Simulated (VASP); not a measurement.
A run of VASP 6.6.1 is set up as follows.

The input INCAR:

```
SYSTEM = CoO
  ALGO = Normal
  EDIFF = 1E-6
  ENCUT = 520
  GGA = PE
  ISIF = 2
  ISMEAR = 0
  LASPH = .TRUE.
  LCHARG = .FALSE.
  LREAL = .FALSE.
  LWAVE = .FALSE.
  NBANDS = 23
  NELM = 100
  PREC = Accurate
  SIGMA = 0.01
```

Contents of KPOINTS:

```
k-points
0
G
  12 12 12
  0 0 0
```

Contents of POSCAR:

```
CoO
1.0
    1.6022198417      0.9250420569      5.1329417806
   -1.6022198417      0.9250420569      5.1329417806
    0.0000000000     -1.8500841138      5.1329417806
Co O
2 2
Direct
    0.9994877300      0.9994877300      0.9994877300
    0.4994905900      0.4994905900      0.4994905900
    0.3754955300      0.3754955300      0.3754955300
    0.8755255000      0.8755255000      0.8755255000
```

Potentials or basis: VASP PAW PBE potentials, release 64 (Co, O).

Command:

```console
$ cat potpaw_PBE.64/Co/POTCAR potpaw_PBE.64/O/POTCAR > POTCAR
$ mpirun -np 1 vasp_std > vasp.out
```

Predict the pressure.

-14.1 GPa.

Predict the largest force.

0.199 eV/Å.

Forces on the atoms (eV/Å):
```
Co   0.000  0.000  0.199
Co   0.000  0.000  0.196
O    0.000  0.000 -0.195
O    0.000  0.000 -0.199
```

Caveat: the cell stands under tension; the run has no spin polarisation; semilocal functionals often make such compounds metallic where correlation or magnetic order opens a gap, which also shifts bond lengths. Spin polarisation is off, so any magnetic state and its effect on volume and gap are missing.

Time and hardware: the PBE single point behind this (4 atoms in its input) took 7.8 min (wall time) on one MPI rank of Intel Xeon Platinum 8488C (Sapphire Rapids). The host was shared, so the time is rough.
